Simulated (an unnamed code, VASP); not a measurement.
Hg6H in VASP and in the unnamed code

```
Hg H
1.0
     5.97657   -0.46520    0.00000
    -3.39116    4.94326    0.00000
     0.00000    0.00000    6.58712
Hg H
6 1
Direct
  0.35729 0.71451 0.25000
  0.37686 0.69472 0.75000
  0.03568 0.03568 0.99606
  0.03568 0.03568 0.50394
  0.71451 0.35729 0.25000
  0.69472 0.37686 0.75000
  0.53526 0.53526 0.25000
```

Alike in both runs: functional PBE; k mesh 6 × 6 × 6; occupations gaussian, width 0.1 eV; no spin polarisation.

The unnamed code relaxed the structure, and its values are those at the end. VASP's run is a single point on that final structure, the one shown.

|  | VASP | unnamed code |
| --- | --- | --- |
| version | VASP 6.6.1 | unnamed code |
| potentials or method | VASP PAW PBE potentials, release 64 (Hg, H) | scalar-relativistic, plane waves, PAW |
| plane-wave cutoff (eV) | 520 | 420 |
| valence electrons in the cell | 73 | 121 |

|  | VASP | unnamed code | unnamed code less VASP |
| --- | --- | --- | --- |
| gap on the k mesh at the Fermi level (eV) | none | none | - |
| pressure (GPa) | 0.1 | 0.0 | -0.10 |

A gap of «none» marks a metal or a gap that the smearing closes. The functional is the same, so the differences come from potentials, cutoffs and numerics. VASP's potentials hold 73 valence electrons a cell and the unnamed code's 121, so a difference there can come from the potentials and not from the codes.

Neither program's run includes spin-orbit coupling.

Cost of the runs:

|  | VASP | unnamed code |
| --- | --- | --- |
| wall time | not given | 7.0 min |
| run on | 1 core | 2 threads |
| processor | Intel Xeon 6975P-C (Granite Rapids) | Arm Neoverse V2 |
| launch command | `mpirun -np 1 vasp_std > vasp.out` | `dft run input.yaml --threads 2 --pin off --max-ram 5120MiB --backend cpu --events-out ev --progress --plain --runs-dir out` |

Each run was timed once on a host shared with other jobs, which can slow it. The unnamed code's time covers its whole relaxation, of 17 steps. The unnamed code was a development build. These times show the scale of the cost.
